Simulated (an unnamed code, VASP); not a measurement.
**Ir: VASP beside the unnamed code**

```
CELL_PARAMETERS angstrom
0.00000 5.80503 5.80503
5.80503 0.00000 5.80503
7.74004 7.74004 0.00000
ATOMIC_POSITIONS crystal
Ir 0.99946 0.00043 0.99994
Ir 0.99812 0.00049 0.25201
Ir 0.99883 0.00106 0.49994
Ir 0.99940 0.00175 0.74784
Ir 0.00390 0.33132 0.99909
Ir 0.99619 0.33301 0.25221
Ir 0.99770 0.33304 0.50028
Ir 0.99985 0.33333 0.74980
Ir 0.99895 0.66528 0.00109
Ir 0.99723 0.66352 0.25197
Ir 0.99911 0.66569 0.50067
Ir 0.99894 0.66536 0.74973
Ir 0.33450 0.00090 0.99875
Ir 0.33454 0.00101 0.25009
Ir 0.33425 0.00064 0.49917
Ir 0.33632 0.00271 0.74788
Ir 0.32975 0.33489 0.00073
Ir 0.33366 0.33276 0.25000
Ir 0.33613 0.33324 0.49954
Ir 0.33754 0.33303 0.74759
Ir 0.33409 0.66576 0.99991
Ir 0.33426 0.66430 0.25199
Ir 0.33494 0.66492 0.49987
Ir 0.33544 0.66566 0.74782
Ir 0.66856 0.99601 0.00069
Ir 0.66657 0.99994 0.24999
Ir 0.66675 0.00211 0.49956
Ir 0.66672 0.00371 0.74764
Ir 0.66676 0.33309 0.99995
Ir 0.66943 0.33585 0.24613
Ir 0.66406 0.33050 0.75376
Ir 0.66506 0.67016 0.99912
Ir 0.66676 0.66241 0.25221
Ir 0.66674 0.66391 0.50030
Ir 0.66712 0.66612 0.74981
```

Alike in both runs: functional PBE; k mesh 2 × 2 × 2; occupations methfessel-paxton of order 1, width 0.1 eV; no spin polarisation.

The unnamed code relaxed the structure, and its values are those at the end. VASP's run is a single point on that final structure, the one shown.

|  | VASP | unnamed code |
| --- | --- | --- |
| version | VASP 6.6.1 | unnamed code |
| potentials or method | VASP PAW PBE potentials, release 64 (Ir) | plane-wave PAW DFT |
| plane-wave cutoff (eV) | 520 | 420 |
| valence electrons in the cell | 315 | 595 |

VASP gave:

```
rms of the force components (eV/Å) : 0.006
```

Estimate the unnamed code's values.

rms of the force components (eV/Å): 0.003.

VASP's potentials hold 315 valence electrons a cell and the unnamed code's 595, so a difference there can come from the potentials and not from the codes.

The k mesh is coarse, so the values compare programs but aren't converged. Spin-orbit coupling is off throughout.

Time and hardware:

- unnamed code: 21 s of wall time on 1 NVIDIA H100 GPU, with 2 threads of an AMD EPYC 7R13 (Zen 3).

Each run was timed once on a shared host, so it is rough. The unnamed code's time covers its whole relaxation, of 5 steps. The unnamed code was a development build.
